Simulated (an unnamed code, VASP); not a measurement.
**Two plane-wave programs on NiO**

```
Ni O
1.0
     0.00000    2.08590    2.08590
     2.08590    0.00000    2.08590
     2.08590    2.08590    0.00000
Ni O
1 1
Direct
  0.00000 0.00000 0.00000
  0.50000 0.50000 0.50000
```

Alike in both runs: task single point; functional PBEsol-based screened hybrid with a share of 0.25 of exact exchange and HFSCREEN = 0.207; k mesh 6 × 6 × 6; occupations fermi-dirac, width 0.05 eV; collinear spin.

|  | VASP | unnamed code |
| --- | --- | --- |
| version | VASP 6.6.1 | unnamed code |
| potentials or method | VASP PAW PBE potentials, release 64 (Ni_sv_GW, O) | unnamed-code PAW |
| plane-wave cutoff (eV) | 520 | 420 |
| valence electrons in the cell | 24 | 24 |

VASP gave:

- gap on the k mesh at the Fermi level (eV): 2.83
- least direct gap on the mesh (eV): 3.89
- net moment per atom (μB): 1.00
- size of the moment on the site where the two differ most (μB): 1.75

Problem. What did the unnamed code give for the same quantities?

Solution. gap on the k mesh at the Fermi level (eV): 2.82; least direct gap on the mesh (eV): 3.87; net moment per atom (μB): 1.00; size of the moment on the site where the two differ most (μB): 1.72.

VASP's potentials were made for PBE, not for PBEsol-based screened hybrid. Site moments also hang on the region over which each program counts them.

The k mesh is coarse, so the values compare programs but aren't converged. Noted on the unnamed code's run: the magnetic or orbital state may not be the lowest.

Run times:

|  | VASP | unnamed code |
| --- | --- | --- |
| wall time | not given | 26 s |
| run on | 1 core | 2 threads |
| processor | Intel Xeon 6975P-C (Granite Rapids) | Arm Neoverse V1 |
| launch command | `mpirun -np 1 vasp_std > vasp.out` | `dft run input.yaml --threads 2 --pin off --max-ram 5632MiB --backend cpu --events-out ev --progress --plain --runs-dir out` |

Each time is that of a single run on a host shared with other jobs, which can slow it. A time includes anything else that the run computed. The unnamed code was a development build.
